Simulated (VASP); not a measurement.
# Rh (Fd-3m) in VASP: a series of runs

Rh is run at these levels: PBE; tasks: single point.

All numbers are computed with VASP 6.6.1; they aren't measurements. Logs are shortened: lines on timing, memory, paths and dates and some standing lists are left out, and cuts for length are marked.

### Step 1. The cell of the first run

Symmetry: Fd-3m, No. 227, cubic system. Conventional cell: a = 5.420 Å, b = 5.420 Å, c = 5.420 Å, α = 90.00°, β = 90.00°, γ = 90.00°. Within 3.1 Å of Rh (site symmetry -43m) lie 4 Rh at 2.35 Å.

This isn't the form of Rh at room conditions, which is fcc.

### Step 2. Single point, PBE (19.90 Å³/atom)

File INCAR:

```
  PREC = Accurate
  ENCUT = 520
  EDIFF = 1E-7
  ISMEAR = -1
  SIGMA = 0.08
  LREAL = False
  LASPH = True
  NELM = 80
  ALGO = Normal
  ISIF = 2
  LWAVE = False
  LCHARG = False
  GGA = PE
  NBANDS = 22
```

File KPOINTS:

```
Automatic mesh
0
Gamma
  11 11 11
```

File POSCAR:

```
Rh
1.0
    0.0000000000      2.7100917468      2.7100917468
    2.7100917468      0.0000000000      2.7100917468
    2.7100917468      2.7100917468      0.0000000000
Rh
2
Direct
    0.0000000000      0.0000000000      0.0000000000
    0.2500000000      0.2500000000      0.2500000000
```

Potentials or basis: VASP PAW PBE potentials, release 64 (Rh_pv).

Run with:

```sh
$ cat potpaw_PBE.64/Rh_pv/POTCAR > POTCAR
$ mpirun -np 1 vasp_std > vasp.out
```

OUTCAR:

```text
PREC = Accurate
   ENCUT = 520
   EDIFF = 1E-7
   ISMEAR = -1
   LREAL = False
   LASPH = True
   NELM = 80
   ISIF = 2
   GGA = PE

 ion  position               nearest neighbor table
   1  0.000  0.000  0.000-   2 2.35   2 2.35   2 2.35   2 2.35
   2  0.250  0.250  0.250-   1 2.35   1 2.35   1 2.35   1 2.35

  LATTYP: Found a face centered cubic cell.
 ALAT       =     5.4201834936

  Lattice vectors:

 A1 = (   0.0000000000,   2.7100917468,   2.7100917468)
 A2 = (   2.7100917468,   0.0000000000,   2.7100917468)
 A3 = (   2.7100917468,   2.7100917468,   0.0000000000)

Analysis of symmetry for initial positions (statically):
=====================================================================
 Subroutine PRICEL returns:
 Original cell was already a primitive cell.

 Routine SETGRP: Setting up the symmetry group for a
 face centered cubic supercell.

 Subroutine GETGRP returns: Found 48 space group operations
 (whereof 24 operations were pure point group operations)
 out of a pool of 48 trial point group operations.

The static configuration has the point symmetry T_d .
 The point group associated with its full space group is O_h .

Analysis of symmetry for dynamics (positions and initial velocities):
=====================================================================
 Subroutine PRICEL returns:
 Original cell was already a primitive cell.

 Routine SETGRP: Setting up the symmetry group for a
 face centered cubic supercell.

 Subroutine GETGRP returns: Found 48 space group operations
 (whereof 24 operations were pure point group operations)
 out of a pool of 48 trial point group operations.

The dynamic configuration has the point symmetry T_d .
 The point group associated with its full space group is O_h .

 Subroutine INISYM returns: Found 48 space group operations
 (whereof 24 operations are pure point group operations),
 and found     1 'primitive' translations

----------------------------------------------------------------------------------------

                                     Primitive cell

  volume of cell :      39.8091

  direct lattice vectors                    reciprocal lattice vectors
     0.000000000  2.710091747  2.710091747    -0.184495599  0.184495599  0.184495599
[... 80 lines left out ...]
   ISPIN  =      1    spin polarized calculation?
   LNONCOLLINEAR =      F non collinear calculations
   LSORBIT =      F    spin-orbit coupling
   LASPH  =      T    aspherical Exc in radial PAW
   ENCUT  =  520.0 eV  38.22 Ry    6.18 a.u.   7.13  7.13  7.13*2*pi/ulx,y,z
   NELM   =     80;   NELMIN=  2; NELMDL= -5     # of ELM steps
   EDIFF  = 0.1E-06   stopping-criterion for ELM
   LREAL  =      F    real-space projection
   EDIFFG = 0.1E-05   stopping-criterion for IOM
   NSW    =      0    number of steps for IOM
   IBRION =     -1    ionic relax: 0-MD 1-quasi-New 2-CG
   NFREE  =      0    steps in history (QN), initial steepest desc. (CG)
   ISIF   =      2    stress and relaxation
   ISYM   =      2    0-nonsym 1-usesym 2-fastsym
   POTIM  = 0.5000    time-step for ionic-motion
   TEBEG  =    0.0;   TEEND  =   0.0 temperature during run
   PSTRESS=    0.0 pullay stress
   NELECT =      30.0000    total number of electrons
   NUPDOWN=      -1.0000    fix difference up-down
   EMIN   =  10.00;   EMAX   =-10.00  energy-range for DOS
   EFERMI =   0.00;   METHOD = LEGACY
   ISMEAR =    -1;   SIGMA  =   0.08  broadening in eV -4-tet -1-fermi 0-gaus
   EFERMI_NEDOS =   21; number of points for ismear=-14 and -15
   IALGO  =     38    algorithm
   IMIX   =      4    mixing-type and parameters
     AMIX     =   0.40;   BMIX     =  1.00
     AMIX_MAG =   1.60;   BMIX_MAG =  1.00
  volume/ion in A,a.u.               =      19.90       134.32
  Fermi-wavevector in a.u.,A,eV,Ry     =   1.489777  2.815270 30.197252  2.219435
  Thomas-Fermi vector in A             =   2.602643
   LORBIT       =      0    0 simple, 1 ext, 2 COOP (PROOUT), +10 PAW based schemes
   GGA     = PE    functional components
   LHFCALC =     F    Hartree Fock is set to
   AEXX    =    0.0000 exact exchange contribution
   IVDW    =     0    specifies the selected vdW correction
   LEPSILON=     F    determine dielectric tensor
   LRPA    =     F    only Hartree local field effects (RPA)
 non-spin polarized calculation
  energy-cutoff  :      520.00
  volume of cell :       39.81
 maximum number of plane-waves:      1082
 NGX is ok and might be reduce to    30
   NGX = 15   NGY = 15   NGZ = 15

 number of electron      30.0000007 magnetization

 Free energy of the ion-electron system (eV)
  ---------------------------------------------------
  ext. energy  EPLUGINS =         0.00000000
  ---------------------------------------------------
  free energy    TOTEN  =       -12.28492215 eV

  energy without entropy =      -12.22108408  energy(sigma->0) =      -12.25300312

 E-fermi :   7.0059     XC(G=0): -11.4007

 val. band max:        7.0031258381   @ k =   0.4545   0.0909   0.0000
 cond. band min:       7.0114737555   @ k =  -0.2727   0.2727   0.0000
 fundamental gap:      0.0083479175
 Fermi energy:         7.0058538118

 k-point     1 :       0.0000    0.0000    0.0000
  band No.  band energies     occupation
      1     -40.2913      2.00000
      2     -40.2913      2.00000
      3     -40.2913      2.00000
      4     -39.5864      2.00000
      5     -39.5864      2.00000
      6     -39.5864      2.00000
[... 589 lines left out ...]
     21      18.3578      0.00000
     22      21.0282      0.00000

 [... further k-points ...]

------------------------ aborting loop because EDIFF is reached ----------------------------------------

  FORCE on cell =-STRESS in cart. coord.  units (eV):
  Direction    XX          YY          ZZ          XY          YZ          ZX
  --------------------------------------------------------------------------------------
  -------------------------------------------------------------------------------------
  Total        1.9218136      1.9218136      1.9218136     -0.0000000      0.0000000     -0.0000000
  in kB       77.3463570     77.3463570     77.3463570     -0.0000000      0.0000000     -0.0000000
  external PRESSURE =      77.3463570 kB  Pullay stress =       0.0000000 kB

 VOLUME and BASIS-vectors are now :
 -----------------------------------------------------------------------------
  energy-cutoff  :      520.00
  volume of cell :       39.81
      direct lattice vectors                 reciprocal lattice vectors
     0.000000000  2.710091747  2.710091747    -0.184495599  0.184495599  0.184495599
     2.710091747  0.000000000  2.710091747     0.184495599 -0.184495599  0.184495599
     2.710091747  2.710091747  0.000000000     0.184495599  0.184495599 -0.184495599

 POSITION                                       TOTAL-FORCE (eV/Angst)
 -----------------------------------------------------------------------------------
      0.00000      0.00000      0.00000        -0.000000     -0.000000     -0.000000
      1.35505      1.35505      1.35505         0.000000      0.000000      0.000000
 -----------------------------------------------------------------------------------
    total drift:                                0.000000     -0.000000      0.000000

  FREE ENERGIE OF THE ION-ELECTRON SYSTEM (eV)
  ---------------------------------------------------
  free  energy   TOTEN  =       -12.2849221528 eV

  energy  without entropy=      -12.2210840826  energy(sigma->0) =      -12.25300312
```

OSZICAR:

```text
N       E                     dE             d eps       ncg     rms          rms(c)
DAV:   1     0.328563029711E+03    0.32856E+03   -0.18529E+04  2488   0.145E+03
DAV:   2    -0.589606507560E+01   -0.33446E+03   -0.32085E+03  2608   0.450E+02
DAV:   3    -0.127394476521E+02   -0.68434E+01   -0.67973E+01  2776   0.747E+01
DAV:   4    -0.127983262334E+02   -0.58879E-01   -0.58873E-01  2844   0.690E+00
DAV:   5    -0.127994825624E+02   -0.11563E-02   -0.11563E-02  2854   0.978E-01    0.110E+01
DAV:   6    -0.123064972607E+02    0.49299E+00   -0.15695E+00  2734   0.122E+01    0.481E+00
DAV:   7    -0.122908160502E+02    0.15681E-01   -0.17290E-02  2614   0.137E+00    0.261E+00
DAV:   8    -0.122848303675E+02    0.59857E-02   -0.57449E-03  2794   0.801E-01    0.569E-02
DAV:   9    -0.122849075954E+02   -0.77228E-04   -0.21616E-04  2826   0.154E-01    0.295E-02
DAV:  10    -0.122849225685E+02   -0.14973E-04   -0.13961E-05  2812   0.326E-02    0.421E-03
DAV:  11    -0.122849222190E+02    0.34951E-06   -0.53711E-07  2912   0.597E-03    0.138E-03
DAV:  12    -0.122849220702E+02    0.14877E-06   -0.10466E-07  2008   0.319E-03    0.533E-04
DAV:  13    -0.122849221528E+02   -0.82537E-07   -0.45831E-09  1436   0.628E-04
   1 F= -.12284922E+02 E0= -.12253003E+02  d E =-.638381E-01
```

It took 74 s on 1 thread of AMD EPYC 7R13, shared host; peak memory 0.16 GiB.

What came out:

```
Free energy            : -12.2849 eV
Pressure               : 7.7 GPa
Band gap on the k mesh : zero (bands 15 and 16 overlap by 1.21 eV)
```

Caveat: the cell stands under pressure.

### Step 3. Single point, PBE (20.43 Å³/atom)

This run uses another cell than the first one, of 20.43 Å³/atom.

File INCAR:

```
SYSTEM = Rh
PREC = Accurate
ENCUT = 520
EDIFF = 1E-7
ISMEAR = -1
SIGMA = 0.08
LREAL = .FALSE.
LASPH = .TRUE.
NELM = 60
ALGO = Normal
ISIF = 2
LWAVE = .FALSE.
LCHARG = .TRUE.
GGA = PE
LELF = .TRUE.
LVHAR = .TRUE.
NBANDS = 22
```

File KPOINTS:

```
regular mesh
0
G
  11 11 11
  0 0 0
```

File POSCAR:

```
Rh
1.0
    0.0000000000      2.7336589449      2.7336589449
    2.7336589449      0.0000000000      2.7336589449
    2.7336589449      2.7336589449      0.0000000000
Rh
2
Direct
    0.0000000000      0.0000000000      0.0000000000
    0.2500000000      0.2500000000      0.2500000000
```

Potentials or basis: VASP PAW PBE potentials, release 64 (Rh_pv).

Run with:

```sh
$ cat potpaw_PBE.64/Rh_pv/POTCAR > POTCAR
$ mpirun -np 1 vasp_std > vasp.out
```

Run time: 86 s. Hardware: 1 thread of AMD EPYC 7R13, shared host; peak memory 0.16 GiB.

Results (log left out):

- Free energy: -12.3222 eV
- Pressure: 3.7 GPa
- Band gap on the k mesh: zero (bands 15 and 16 overlap by 1.16 eV)

Levels at points of the mesh, in eV from the Fermi level:
| k point | band 12 | band 13 | band 14 | band 15 | band 16 | band 17 | band 18 | band 19 |
| --- | --- | --- | --- | --- | --- | --- | --- | --- |
| (0.00, 0.00, 0.00) | -4.00 | -1.47 | -1.47 | -1.47 | 0.39 | 0.39 | 12.61 | 12.84 |

Caveat: the cell stands under pressure.

### Step 4. Single point, PBE

This run uses another cell than the first one, of 20.95 Å³/atom.

File INCAR:

```
SYSTEM = Rh
  PREC = Accurate
  ENCUT = 520
  EDIFF = 1E-7
  ISMEAR = -1
  SIGMA = 0.08
  LREAL = .False.
  LASPH = .True.
  NELM = 60
  ALGO = Normal
  ISIF = 2
  LWAVE = .False.
  LCHARG = .False.
  GGA = PE
  NBANDS = 22
```

File KPOINTS:

```
regular mesh
0
Gamma
  11 11 11
  0 0 0
```

File POSCAR:

```
Rh
1.0
    0.0000000000      2.7568266508      2.7568266508
    2.7568266508      0.0000000000      2.7568266508
    2.7568266508      2.7568266508      0.0000000000
Rh
2
Direct
    0.0000000000      0.0000000000      0.0000000000
    0.2500000000      0.2500000000      0.2500000000
```

Run with:

```sh
$ cat potpaw_PBE.64/Rh_pv/POTCAR > POTCAR
$ mpirun -np 1 vasp_std > vasp.out
```

Run time: 75 s. Hardware: 1 thread of AMD EPYC 7R13, shared host; peak memory 0.16 GiB.

The run converged. Its results:

```yaml
Free_energy: -12.3348 eV
Pressure: 0.2 GPa
Band_gap_on_the_k_mesh: zero (bands 15 and 16 overlap by 1.12 eV)
```

Levels at points of the mesh, in eV from the Fermi level:
```tsv
k point	band 13	band 14	band 15	band 16	band 17	band 18
(0.00, 0.00, 0.00)	-1.42	-1.42	-1.42	0.36	0.36	12.52
```

### Step 5. The runs side by side

| cell | gap on the mesh (eV) | pressure (GPa) |
| --- | --- | --- |
| a = 3.833 Å, angles 60.0°, 2 atoms | none | 7.7 |
| a = 3.866 Å, angles 60.0°, 2 atoms | none | 3.7 |
| a = 3.899 Å, angles 60.0°, 2 atoms | none | 0.2 |

Alike in all rows: task single point; level PBE; potentials or basis VASP PAW PBE potentials, release 64 (Rh_pv); no spin polarisation; k mesh 11 × 11 × 11; cutoff (eV) 520; smearing fermi-dirac 0.08 eV.

Caveats: the cell stands under pressure (at least some runs).

Absolute energies hang on the potentials; compare differences alone.
